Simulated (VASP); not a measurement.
Nb:

```
Nb
1.0
    -1.62310    1.62310    1.62310
     1.62310   -1.62310    1.62310
     1.62310    1.62310   -1.62310
Nb
1
Direct
  0.00000 0.00000 0.00000
```

Base run:

| Item | Value |
| --- | --- |
| Program | VASP 6.6.1 |
| Functional | LDA |
| Potentials or basis | VASP PAW LDA potentials, release 64 (Nb_sv) |
| Cutoff | 500 eV |
| k mesh | 22 × 22 × 22 |
| Occupations | fermi-dirac, width 0.1 eV |
| Spin | no spin polarisation |

Its results: band gap on the k mesh zero (an odd number of electrons rules out a gap without spin polarisation); pressure 0.2 GPa.

**Question.** The run is repeated on the same cell with these changes: k mesh from 22 × 22 × 22 to 13 × 13 × 13. What comes out?

**Answer.** Band gap on the k mesh zero (an odd number of electrons rules out a gap without spin polarisation); pressure -0.2 GPa.

Of two timed runs behind this (LDA single point), the shorter took 12 s of wall time and the longer 47 s, on one MPI rank of Intel Xeon (Emerald Rapids). Launch command: `mpirun -np 1 vasp_std > vasp.out`. The hosts were shared with other jobs, which can slow a run.
